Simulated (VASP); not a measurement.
Si2Ni, 3 atoms in the cell. The cell holds a slab with vacuum, 3 atoms: a = 4.074 Å, b = 4.074 Å, c = 24.771 Å, α = 90.00°, β = 90.00°, γ = 120.00°. 

```yaml
Program: VASP 6.6.1
Task: single point
Functional: PBE
Potentials_or_basis: VASP PAW PBE potentials, release 64 (Si, Ni)
Cutoff: 520 eV
k_mesh: 9 × 9 × 1
Occupations: methfessel-paxton, width 0.1 eV
Spin: no spin polarisation
Dipole_correction: yes
Further_INCAR_settings: ALGO = Normal; EDIFF = 1e-06; NBANDS = 16; NELMDL = -8
```

Potentials or basis: VASP PAW PBE potentials, release 64 (Si, Ni).

The run is started by

```sh
$ cat potpaw_PBE.64/Si/POTCAR potpaw_PBE.64/Ni/POTCAR > POTCAR
$ mpirun -np 1 vasp_std > vasp.out
```

Hardware: 1 thread of Intel(R) Xeon(R) Processor (Emerald Rapids) (shared host).

Problem. Estimate the wall time of this run.

Solution. Run time: 3.5 min on 1 thread of Intel(R) Xeon(R) Processor (Emerald Rapids) (shared host), peak memory 0.45 GiB. Counts: scf iterations 28, k points 12.
